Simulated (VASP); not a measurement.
# Cu (Fm-3m) in VASP: further runs

Runs on Cu. Level: revPBE+D3(BJ). Tasks: relaxation of cell and atoms, single point.

Everything below comes from runs of VASP 6.6.1. Logs are shortened: lines on timing, memory, paths and dates and some standing lists are left out, and cuts for length are marked.

### Step 1. The cell of the first run

Symmetry: Fm-3m, No. 225, cubic system. Conventional cell: a = 3.570 Å, b = 3.570 Å, c = 3.570 Å, α = 90.00°, β = 90.00°, γ = 90.00°. Within 3.3 Å of Cu (site symmetry m-3m) lie 12 Cu at 2.52 Å.

### Step 2. Relaxation of cell and atoms, revPBE+D3(BJ)

Input file INCAR:

```
SYSTEM = Cu
  PREC = Accurate
  ENCUT = 600
  EDIFF = 1E-7
  ISMEAR = 0
  SIGMA = 0.1
  LREAL = .False.
  LASPH = .True.
  NELM = 120
  ALGO = Normal
  ISIF = 3
  LWAVE = .False.
  LCHARG = .False.
  GGA = RE
  IVDW = 12
  IBRION = 2
  NSW = 100
  EDIFFG = -0.002
  GGA_COMPAT = .False.
  NELMIN = 4
```

Input file KPOINTS:

```
Automatic mesh
0
Gamma
  20 20 20
  0 0 0
```

Input file POSCAR:

```
Cu
1.0
    0.0000000000      1.7850000000      1.7850000000
    1.7850000000      0.0000000000      1.7850000000
    1.7850000000      1.7850000000      0.0000000000
Cu
1
Direct
    0.0000000000      0.0000000000      0.0000000000
```

Potentials or basis: VASP PAW PBE potentials, release 64 (Cu).

Run with:

```sh
$ cat potpaw_PBE.64/Cu/POTCAR > POTCAR
$ mpirun -np 1 vasp_std > vasp.out
```

OUTCAR:

```text
SYSTEM = Cu
   PREC = Accurate
   ENCUT = 600
   EDIFF = 1E-7
   ISMEAR = 0
   LREAL = .False.
   LASPH = .True.
   NELM = 120
   ISIF = 3
   GGA = RE
   IVDW = 12
   IBRION = 2
   NSW = 100
   EDIFFG = -0.002
   NELMIN = 4
 IVDW          = 12

 ion  position               nearest neighbor table
   1  0.000  0.000  0.000-

  LATTYP: Found a face centered cubic cell.
 ALAT       =     3.5700000000

  Lattice vectors:

 A1 = (   0.0000000000,   1.7850000000,   1.7850000000)
 A2 = (   1.7850000000,   0.0000000000,   1.7850000000)
 A3 = (   1.7850000000,   1.7850000000,   0.0000000000)

Analysis of symmetry for initial positions (statically):
=====================================================================
 Subroutine PRICEL returns:
 Original cell was already a primitive cell.

 Routine SETGRP: Setting up the symmetry group for a
 face centered cubic supercell.

 Subroutine GETGRP returns: Found 48 space group operations
 (whereof 48 operations were pure point group operations)
 out of a pool of 48 trial point group operations.

The static configuration has the point symmetry O_h .

Analysis of symmetry for dynamics (positions and initial velocities):
=====================================================================
 Subroutine PRICEL returns:
 Original cell was already a primitive cell.

 Routine SETGRP: Setting up the symmetry group for a
 face centered cubic supercell.

 Subroutine GETGRP returns: Found 48 space group operations
 (whereof 48 operations were pure point group operations)
 out of a pool of 48 trial point group operations.

The dynamic configuration has the point symmetry O_h .

 Subroutine INISYM returns: Found 48 space group operations
 (whereof 48 operations are pure point group operations),
 and found     1 'primitive' translations

----------------------------------------------------------------------------------------

                                     Primitive cell

  volume of cell :      11.3748

  direct lattice vectors                    reciprocal lattice vectors
     0.000000000  1.785000000  1.785000000    -0.280112045  0.280112045  0.280112045
     1.785000000  0.000000000  1.785000000     0.280112045 -0.280112045  0.280112045
     1.785000000  1.785000000  0.000000000     0.280112045  0.280112045 -0.280112045

  length of vectors
     2.524371209  2.524371209  2.524371209     0.485168293  0.485168293  0.485168293

  position of ions in fractional coordinates (direct lattice)
     0.000000000  0.000000000  0.000000000

  ion indices of the primitive-cell ions
   primitive index   ion index
[... 65 lines left out ...]
   ISTART =      0    job   : 0-new  1-cont  2-samecut
   ICHARG =      2    charge: 1-file 2-atom 10-const
   ISPIN  =      1    spin polarized calculation?
   LNONCOLLINEAR =      F non collinear calculations
   LSORBIT =      F    spin-orbit coupling
   LASPH  =      T    aspherical Exc in radial PAW
   ENCUT  =  600.0 eV  44.10 Ry    6.64 a.u.   5.04  5.04  5.04*2*pi/ulx,y,z
   NELM   =    120;   NELMIN=  4; NELMDL= -5     # of ELM steps
   EDIFF  = 0.1E-06   stopping-criterion for ELM
   LREAL  =      F    real-space projection
   EDIFFG = -.2E-02   stopping-criterion for IOM
   NSW    =    100    number of steps for IOM
   IBRION =      2    ionic relax: 0-MD 1-quasi-New 2-CG
   NFREE  =      1    steps in history (QN), initial steepest desc. (CG)
   ISIF   =      3    stress and relaxation
   ISYM   =      2    0-nonsym 1-usesym 2-fastsym
   POTIM  = 0.5000    time-step for ionic-motion
   TEBEG  =    0.0;   TEEND  =   0.0 temperature during run
   PSTRESS=    0.0 pullay stress
   NELECT =      11.0000    total number of electrons
   NUPDOWN=      -1.0000    fix difference up-down
   EMIN   =  10.00;   EMAX   =-10.00  energy-range for DOS
   EFERMI =   0.00;   METHOD = LEGACY
   ISMEAR =     0;   SIGMA  =   0.10  broadening in eV -4-tet -1-fermi 0-gaus
   EFERMI_NEDOS =   21; number of points for ismear=-14 and -15
   IALGO  =     38    algorithm
   IMIX   =      4    mixing-type and parameters
     AMIX     =   0.40;   BMIX     =  1.00
     AMIX_MAG =   1.60;   BMIX_MAG =  1.00
  volume/ion in A,a.u.               =      11.37        76.76
  Fermi-wavevector in a.u.,A,eV,Ry     =   1.618915  3.059307 35.659337  2.620887
  Thomas-Fermi vector in A             =   2.713101
   LORBIT       =      0    0 simple, 1 ext, 2 COOP (PROOUT), +10 PAW based schemes
   GGA     = RE    functional components
   LHFCALC =     F    Hartree Fock is set to
   AEXX    =    0.0000 exact exchange contribution
   IVDW    =    12    specifies the selected vdW correction
   LEPSILON=     F    determine dielectric tensor
   LRPA    =     F    only Hartree local field effects (RPA)
 conjugate gradient relaxation of ions
 non-spin polarized calculation
 Gauss-broadening in eV      SIGMA  =   0.10
  energy-cutoff  :      600.00
  volume of cell :       11.37
 maximum number of plane-waves:       392
   NGX =  9   NGY =  9   NGZ =  9

--------------------------------------- Ionic step        1  -------------------------------------------

 number of electron      11.0000013 magnetization

 Free energy of the ion-electron system (eV)
  ---------------------------------------------------
  ext. energy  EPLUGINS =         0.00000000
  ---------------------------------------------------
  free energy    TOTEN  =        -3.31916443 eV

  energy without entropy =       -3.31790170  energy(sigma->0) =       -3.31853307

------------------------ aborting loop because EDIFF is reached ----------------------------------------

 Edisp (eV)   -1.17089

 E8    (eV) :    -0.8148
[... 69 lines left out ...]
--------------------------------------- Ionic step        3  -------------------------------------------

 number of electron      11.0000006 magnetization

 Free energy of the ion-electron system (eV)
  ---------------------------------------------------
  ext. energy  EPLUGINS =         0.00000000
  ---------------------------------------------------
  free energy    TOTEN  =        -3.28692972 eV

  energy without entropy =       -3.28568077  energy(sigma->0) =       -3.28630525

 E-fermi :   8.5509     XC(G=0): -13.0256

 val. band max:        8.5015605699   @ k =   0.4500   0.3000   0.0000
 cond. band min:       8.5600716940   @ k =   0.5000   0.2500   0.1000
 fundamental gap:      0.0585111241
 Fermi energy:         8.5508594426

 k-point     1 :       0.0000    0.0000    0.0000
  band No.  band energies     occupation
      1      -1.3059      2.00000
      2       5.3281      2.00000
      3       5.3281      2.00000
      4       5.3281      2.00000
      5       6.2390      2.00000
      6       6.2390      2.00000
      7      31.6616      0.00000
      8      34.9042      0.00000
      9      34.9042      0.00000
[... 265 lines left out ...]
 k-point    24 :      -0.3500    0.0500    0.0000
  band No.  band energies     occupation
      1       2.6441      2.00000
      2       5.3535      2.00000
      3       5.3982      2.00000
      4       5.5144      2.00000
      5       6.5869      2.00000
      6       6.8929      2.00000
      7      16.2746      0.00000
      8      29.1309      0.00000
      9      31.5157      0.00000

 [... further k-points ...]

------------------------ aborting loop because EDIFF is reached ----------------------------------------

 Edisp (eV)   -1.20848

 E8    (eV) :    -0.8411
[... 24 lines left out ...]
  FREE ENERGIE OF THE ION-ELECTRON SYSTEM (eV)
  ---------------------------------------------------
  free  energy   TOTEN  =        -4.4954091776 eV

  energy  without entropy=       -4.4941602287  energy(sigma->0) =       -4.49478470

 reached required accuracy - stopping structural energy minimisation
```

Run time: 98 s. Hardware: 1 thread of Intel Xeon 8481C, shared host; peak memory 0.17 GiB.

Results:

```
Free energy                           : -4.4954 eV
Relaxed volume                        : 11.04 Å³/atom
Relaxed cell                          : a = 2.499 Å, b = 2.499 Å, c = 2.499 Å, α = 60.00°, β = 60.00°, γ = 60.00°
Space group after relaxing (to 0.1 Å) : Fm-3m (No. 225)
Energy gained by relaxing             : 5.4 meV/atom
Ionic steps                           : 3
Pressure after relaxing               : 0.0 GPa
Band gap on the k mesh                : zero (an odd number of electrons rules out a gap without spin polarisation)
Dispersion energy per atom            : -1.208 eV
```

The path:
```csv
step,energy change (eV),largest force (eV/Å),pressure (GPa),volume (Å³)
1,0.0000,0.0000,-4.90,11.37
2,-0.0027,0.0000,3.84,10.81
3,-0.0054,0.0000,0.02,11.04
```

Final structure:
```
Cu
1.0
     0.00000    1.76714    1.76714
     1.76714    0.00000    1.76714
     1.76714    1.76714    0.00000
Cu
1
Direct
  0.00000 0.00000 0.00000
```

Caveat: the dispersion term is far too large for a dense solid, which distorts pressure and volume; the PAW data sets were made with another functional, which shifts forces and pressure a little.

### Step 3. Single point, revPBE+D3(BJ)

This run uses another cell than the first one, of 10.99 Å³/atom.

Input file INCAR:

```
ALGO = Normal
EDIFF = 1E-6
ENCUT = 600
GGA = RE
GGA_COMPAT = F
ISIF = 2
ISMEAR = 0
IVDW = 12
LASPH = T
LCHARG = F
LREAL = F
LWAVE = F
NBANDS = 12
NELM = 120
PREC = Accurate
SIGMA = 0.1
```

Input file KPOINTS:

```
k-points
0
Gamma
  20 20 20
```

Input file POSCAR:

```
Cu
1.0
    0.0000000000      1.7644661761      1.7644661761
    1.7644661761      0.0000000000      1.7644661761
    1.7644661761      1.7644661761      0.0000000000
Cu
1
Direct
    0.0000000000      0.0000000000      0.0000000000
```

Potentials or basis: VASP PAW PBE potentials, release 64 (Cu).

Run with:

```sh
$ cat potpaw_PBE.64/Cu/POTCAR > POTCAR
$ mpirun -np 1 vasp_std > vasp.out
```

It took 33 s on 1 thread of Intel Xeon 8481C, shared host; peak memory 0.16 GiB.

The run converged. Its results:

| Quantity | Value |
| --- | --- |
| Free energy | -4.4952 eV |
| Pressure | 0.9 GPa |
| Band gap on the k mesh | zero (an odd number of electrons rules out a gap without spin polarisation) |
| Dispersion energy per atom | -1.214 eV |

Levels at points of the mesh, in eV from the Fermi level:
| k point | band 3 | band 4 | band 5 | band 6 | band 7 | band 8 | band 9 | band 10 |
| --- | --- | --- | --- | --- | --- | --- | --- | --- |
| (0.00, 0.00, 0.00) | -3.24 | -3.24 | -2.32 | -2.32 | 23.15 | 26.42 | 26.42 | 26.42 |
| (0.50, 0.00, 0.00) | -3.28 | -1.69 | -1.69 | -1.21 | 4.17 | 21.60 | 23.29 | 23.29 |
| (0.50, 0.50, 0.00) | -1.71 | -1.53 | -1.53 | 1.47 | 7.66 | 13.70 | 13.70 | 18.33 |

Caveat: the dispersion term is far too large for a dense solid, which distorts pressure and volume; the PAW data sets were made with another functional, which shifts forces and pressure a little.

The gap in the log of VASP goes by the Fermi energy; the results here count the filled bands.